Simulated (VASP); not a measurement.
# W in VASP: single point with LDA

Aim: the single point of W with LDA.

Program: VASP 6.6.1. These are calculated values, not measurements. Logs are shortened: lines on timing, memory, paths and dates and some standing lists are left out, and cuts for length are marked.

### 1 The cell of the first run

The cell holds a slab with vacuum, 12 atoms: a = 3.165 Å, b = 3.165 Å, c = 32.406 Å, α = 90.00°, β = 90.00°, γ = 90.00°.

### 2 Single point, LDA

Input file INCAR:

```
SYSTEM = W
  PREC = Accurate
  ENCUT = 520
  EDIFF = 1E-6
  ISMEAR = 1
  SIGMA = 0.2
  LREAL = .FALSE.
  LASPH = .TRUE.
  NELM = 60
  ALGO = Normal
  ISIF = 2
  LWAVE = .FALSE.
  LCHARG = .FALSE.
  LDIPOL = .TRUE.
  IDIPOL = 3
  DIPOL = 0.5 0.5 0.500
  GGA = CA
  NBANDS = 96
  KPAR = 2
```

Input file KPOINTS:

```
regular mesh
0
G
  16 16 1
  0 0 0
```

Input file POSCAR:

```
W
1.0
    3.1646900000      0.0000000000      0.0000000000
    0.0000000000      3.1646900000      0.0000000000
    0.0000000000      0.0000000000     32.4057950000
W
12
Direct
    0.0000000000      0.0000000000      0.2314400866
    0.5000000000      0.5000000000      0.2802691617
    0.0000000000      0.0000000000      0.3290982369
    0.5000000000      0.5000000000      0.3779273121
    0.0000000000      0.0000000000      0.4267563872
    0.5000000000      0.5000000000      0.4755854624
    0.0000000000      0.0000000000      0.5244145376
    0.5000000000      0.5000000000      0.5732436128
    0.0000000000      0.0000000000      0.6220726879
    0.5000000000      0.5000000000      0.6709017631
    0.0000000000      0.0000000000      0.7197308383
    0.5000000000      0.5000000000      0.7685599134
```

Potentials or basis: VASP PAW LDA potentials, release 64 (W_sv).

Run with:

```
> cat potpaw_LDA.64/W_sv/POTCAR > POTCAR
> mpirun -np 2 vasp_std > vasp.out
```

OUTCAR:

```text
SYSTEM = W
   PREC = Accurate
   ENCUT = 520
   EDIFF = 1E-6
   ISMEAR = 1
   LREAL = .FALSE.
   LASPH = .TRUE.
   NELM = 60
   ISIF = 2
   GGA = CA

 ion  position               nearest neighbor table
   1  0.000  0.000  0.231-   2 2.74   2 2.74   2 2.74   2 2.74   3 3.16
   2  0.500  0.500  0.280-   1 2.74   1 2.74   1 2.74   1 2.74   3 2.74   3 2.74   3 2.74   3 2.74
                             4 3.16
   3  0.000  0.000  0.329-   4 2.74   4 2.74   4 2.74   4 2.74   2 2.74   2 2.74   2 2.74   2 2.74
                             1 3.16   5 3.16
   4  0.500  0.500  0.378-   5 2.74   5 2.74   5 2.74   5 2.74   3 2.74   3 2.74   3 2.74   3 2.74
                             6 3.16   2 3.16
   5  0.000  0.000  0.427-   4 2.74   4 2.74   4 2.74   4 2.74   6 2.74   6 2.74   6 2.74   6 2.74
                             3 3.16   7 3.16
   6  0.500  0.500  0.476-   5 2.74   5 2.74   5 2.74   5 2.74   7 2.74   7 2.74   7 2.74   7 2.74
                             4 3.16   8 3.16
   7  0.000  0.000  0.524-   8 2.74   8 2.74   8 2.74   8 2.74   6 2.74   6 2.74   6 2.74   6 2.74
                             9 3.16   5 3.16
   8  0.500  0.500  0.573-   9 2.74   9 2.74   9 2.74   9 2.74   7 2.74   7 2.74   7 2.74   7 2.74
                            10 3.16   6 3.16
   9  0.000  0.000  0.622-   8 2.74   8 2.74   8 2.74   8 2.74  10 2.74  10 2.74  10 2.74  10 2.74
                             7 3.16  11 3.16
  10  0.500  0.500  0.671-   9 2.74   9 2.74   9 2.74   9 2.74  11 2.74  11 2.74  11 2.74  11 2.74
                             8 3.16  12 3.16
  11  0.000  0.000  0.720-  12 2.74  12 2.74  12 2.74  12 2.74  10 2.74  10 2.74  10 2.74  10 2.74
                             9 3.16
  12  0.500  0.500  0.769-  11 2.74  11 2.74  11 2.74  11 2.74  10 3.16

  LATTYP: Found a simple tetragonal cell.
 ALAT       =     3.1646900000
 C/A-ratio  =    10.2398007388

  Lattice vectors:

 A1 = (   3.1646900000,   0.0000000000,   0.0000000000)
 A2 = (   0.0000000000,   3.1646900000,   0.0000000000)
 A3 = (   0.0000000000,   0.0000000000,  32.4057950000)

Analysis of symmetry for initial positions (statically):
=====================================================================
 Subroutine PRICEL returns:
 Original cell was already a primitive cell.

 Routine SETGRP: Setting up the symmetry group for a
 simple tetragonal supercell.

 Subroutine GETGRP returns: Found 16 space group operations
 (whereof  8 operations were pure point group operations)
 out of a pool of 16 trial point group operations.

The static configuration has the point symmetry C_4v.
[... 154 lines left out ...]
     AMIX     =   0.40;   BMIX     =  1.00
     AMIX_MAG =   1.60;   BMIX_MAG =  1.00
  volume/ion in A,a.u.               =      27.05       182.52
  Fermi-wavevector in a.u.,A,eV,Ry     =   1.314467  2.483982 23.508454  1.727823
  Thomas-Fermi vector in A             =   2.444718
   LORBIT       =      0    0 simple, 1 ext, 2 COOP (PROOUT), +10 PAW based schemes
   GGA     = CA    functional components
   LHFCALC =     F    Hartree Fock is set to
   AEXX    =    0.0000 exact exchange contribution
   IVDW    =     0    specifies the selected vdW correction
   LEPSILON=     F    determine dielectric tensor
   LRPA    =     F    only Hartree local field effects (RPA)
 non-spin polarized calculation
 Methfessel and Paxton  Order N= 1 SIGMA  =   0.20
  energy-cutoff  :      520.00
  volume of cell :      324.55
 maximum number of plane-waves:      8840
 NGX is ok and might be reduce to    24

 number of electron     167.9999992 magnetization

 dipolmoment           0.000000      0.000000      0.000000 electrons x Angstroem

 Free energy of the ion-electron system (eV)
  ---------------------------------------------------
  ext. energy  EPLUGINS =         0.00000000
  ---------------------------------------------------
  free energy    TOTEN  =      -163.19826462 eV

  energy without entropy =     -163.20203524  energy(sigma->0) =     -163.19952149

 E-fermi :   4.7904     XC(G=0):  -8.9145

 val. band max:        4.7896968937   @ k =   0.3125   0.2500   0.0000
 cond. band min:       4.7908384587   @ k =   0.4375   0.1250   0.0000
 fundamental gap:      0.0011415650
 Fermi energy:         4.7903927139

 k-point     1 :       0.0000    0.0000    0.0000
  band No.  band energies     occupation
      1     -68.9429      2.00000
      2     -68.9015      2.00000
      3     -68.8559      2.00000
      4     -68.8372      2.00000
      5     -68.8063      2.00000
      6     -68.7494      2.00000
[... 2365 lines left out ...]
     95       6.6676     -0.00000
     96       6.6676     -0.00000

 [... further k-points ...]

------------------------ aborting loop because EDIFF is reached ----------------------------------------

 vacuum level on the upper side and lower side of the slab       (xc-potential included)        -0.300        -0.300

  FORCE on cell =-STRESS in cart. coord.  units (eV):
  Direction    XX          YY          ZZ          XY          YZ          ZX
  --------------------------------------------------------------------------------------
  -------------------------------------------------------------------------------------
  Total      -17.6408003    -17.6408003    -13.9341427      0.0000000      0.0000000      0.0000000
  in kB      -87.0850961    -87.0850961    -68.7869107      0.0000000      0.0000000      0.0000000
  external PRESSURE =     -80.9857009 kB  Pullay stress =       0.0000000 kB

 VOLUME and BASIS-vectors are now :
 -----------------------------------------------------------------------------
  energy-cutoff  :      520.00
  volume of cell :      324.55
      direct lattice vectors                 reciprocal lattice vectors
     3.164690000  0.000000000  0.000000000     0.315986716  0.000000000  0.000000000
     0.000000000  3.164690000  0.000000000     0.000000000  0.315986716  0.000000000
     0.000000000  0.000000000 32.405795000     0.000000000  0.000000000  0.030858678

 POSITION                                       TOTAL-FORCE (eV/Angst)
 -----------------------------------------------------------------------------------
      0.00000      0.00000      7.50000         0.000000      0.000000      2.126119
      1.58234      1.58234      9.08234         0.000000      0.000000     -1.542615
      0.00000      0.00000     10.66469         0.000000     -0.000000     -0.106219
      1.58234      1.58234     12.24704        -0.000000      0.000000      0.038451
      0.00000      0.00000     13.82938        -0.000000      0.000000     -0.117499
      1.58234      1.58234     15.41172         0.000000      0.000000      0.110739
      0.00000      0.00000     16.99407         0.000000      0.000000     -0.110739
      1.58234      1.58234     18.57642         0.000000     -0.000000      0.117499
      0.00000      0.00000     20.15876         0.000000      0.000000     -0.038451
      1.58234      1.58234     21.74111        -0.000000      0.000000      0.106219
      0.00000      0.00000     23.32345         0.000000      0.000000      1.542615
      1.58234      1.58234     24.90579        -0.000000      0.000000     -2.126119
 -----------------------------------------------------------------------------------
    total drift:                                0.000000     -0.000000     -0.000000

  FREE ENERGIE OF THE ION-ELECTRON SYSTEM (eV)
  ---------------------------------------------------
  free  energy   TOTEN  =      -163.1982646225 eV

  energy  without entropy=     -163.2020352368  energy(sigma->0) =     -163.19952149

 vacuum level on the upper side and lower side of the slab         9.034         9.034
```

OSZICAR:

```text
N       E                     dE             d eps       ncg     rms          rms(c)
DAV:   1     0.243132674723E+04    0.24313E+04   -0.10441E+05  9400   0.188E+03
DAV:   2    -0.197484924314E+02   -0.24511E+04   -0.24105E+04  9264   0.615E+02
DAV:   3    -0.165188650304E+03   -0.14544E+03   -0.14035E+03 10368   0.143E+02
[... 28 lines left out ...]
DAV:  32    -0.163198240601E+03   -0.93626E-05   -0.81613E-06  8016   0.986E-03    0.105E-02
DAV:  33    -0.163198251171E+03   -0.10570E-04   -0.19349E-05  8816   0.279E-02    0.337E-03
DAV:  34    -0.163198260104E+03   -0.89326E-05   -0.38109E-06  7776   0.769E-03    0.846E-03
DAV:  35    -0.163198264162E+03   -0.40585E-05   -0.53265E-07  5712   0.300E-03    0.611E-03
DAV:  36    -0.163198264623E+03   -0.46028E-06   -0.64708E-07  5608   0.755E-03
   1 F= -.16319826E+03 E0= -.16319952E+03  d E =0.377061E-02
```

stdout:

```text
POSCAR found type information on POSCAR W
 POSCAR found :  1 types and      12 ions
 scaLAPACK will be used
 LDA part: xc-table for (Slater(with rela. corr.)+CA(PZ))
 , standard interpolation
 POSCAR, INCAR and KPOINTS ok, starting setup
 FFT: planning ... GRIDC
 FFT: planning ... GRID_SOFT
 FFT: planning ... GRID
 WAVECAR not read
 entering main loop
```

Run time: 37 min. Hardware: 2 MPI ranks of Intel Xeon Platinum 8488C (Sapphire Rapids), shared host; peak memory 0.92 GiB.

Results:

```yaml
Free_energy: -163.1983 eV
Largest_force: 2.126 eV/Å
Band_gap_on_the_k_mesh: zero (bands 84 and 85 overlap by 2.15 eV)
```

Forces in eV/Å, atoms in the order of the input:
```
W    0.000  0.000  2.126
W    0.000  0.000 -1.543
W    0.000  0.000 -0.106
W    0.000  0.000  0.038
W    0.000  0.000 -0.117
W    0.000  0.000  0.111
W    0.000  0.000 -0.111
W    0.000  0.000  0.117
W    0.000  0.000 -0.038
W    0.000  0.000  0.106
W    0.000  0.000  1.543
W    0.000  0.000 -2.126
```

Levels at points of the mesh, in eV from the Fermi level:
```tsv
k point	band 81	band 82	band 83	band 84	band 85	band 86	band 87	band 88
(0.00, 0.00, 0.00)	-0.53	-0.39	-0.39	-0.26	-0.26	-0.20	-0.03	0.11
(0.50, 0.00, 0.00)	-0.27	-0.27	-0.18	-0.18	-0.01	-0.01	0.59	0.59
(0.50, 0.50, 0.00)	0.47	0.47	1.89	1.89	2.19	2.19	2.23	2.23
```

Caveat: spin-orbit coupling is left out, which moves the levels of the heavy elements.
